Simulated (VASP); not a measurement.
Input of a VASP 6.6.1 run:

The input INCAR:

```
ALGO = Normal ; EDIFF = 1E-7
ENCUT = 520 ; GGA = PS
ISIF = 2 ; ISMEAR = -1
LASPH = True ; LCHARG = False
LREAL = False ; LWAVE = False
NBANDS = 14 ; NELM = 60
PREC = Accurate ; SIGMA = 0.01
```

Contents of KPOINTS:

```
k-points
0
Gamma
  1 1 1
```

File POSCAR:

```
Cl
1.0
   12.0000000000      0.0000000000      0.0000000000
    0.0000000000     12.3000000000      0.0000000000
    0.0000000000      0.0000000000     12.6000000000
Cl
2
Direct
    0.5000000000      0.5000000000      0.4210644039
    0.5000000000      0.5000000000      0.5789355961
```

Potentials or basis: VASP PAW PBE potentials, release 64 (Cl).

Command:

```console
$ cat potpaw_PBE.64/Cl/POTCAR > POTCAR
$ mpirun -np 1 vasp_gam > vasp.out
```

**Question.** Estimate the gap between the frontier levels.

**Answer.** 3.06 eV.

**Question.** What does it give for the largest force?

**Answer.** 0.175 eV/Å.

Forces in eV/Å, atoms in the order of the input:
```
Cl   0.000  0.000  0.175
Cl   0.000  0.000 -0.175
```

Caveat: the PAW data sets were made with another functional, which shifts forces and pressure a little.

Cost: the PBEsol single point behind this (2 atoms in its input) took 1.7 min of wall time on one MPI rank of Intel Xeon Platinum 8488C (Sapphire Rapids). The host was shared with other jobs.
